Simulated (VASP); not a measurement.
GaSbH2, 4 atoms in the cell. The cell holds a slab with vacuum, 4 atoms: a = 4.349 Å, b = 4.349 Å, c = 18.705 Å, α = 90.00°, β = 90.00°, γ = 120.00°. 

* Program: VASP 6.6.1
* Task: single point
* Functional: PBE
* Dispersion: D3(BJ)
* Potentials or basis: VASP PAW PBE potentials, release 64 (Ga_d, Sb, H)
* Cutoff: 400 eV
* k mesh: 6 × 6 × 1
* Occupations: gaussian, width 0.05 eV
* Spin: no spin polarisation
* Dipole correction: yes
* Further INCAR settings: ALGO = Normal; EDIFF = 1e-06; NBANDS = 18; NELMDL = -8

Potentials or basis: VASP PAW PBE potentials, release 64 (Ga_d, Sb, H).

Run with:

```sh
$ cat potpaw_PBE.64/Ga_d/POTCAR potpaw_PBE.64/Sb/POTCAR potpaw_PBE.64/H/POTCAR > POTCAR
$ mpirun -np 1 vasp_std > vasp.out
```

Hardware: 1 thread of Intel Xeon 8481C, on a shared host.

Problem. How long does it take, and how much memory?

Solution. Wall time 53 s on 1 thread of Intel Xeon 8481C (shared host), peak memory 0.32 GiB. Counts: scf iterations 26, k points 13.
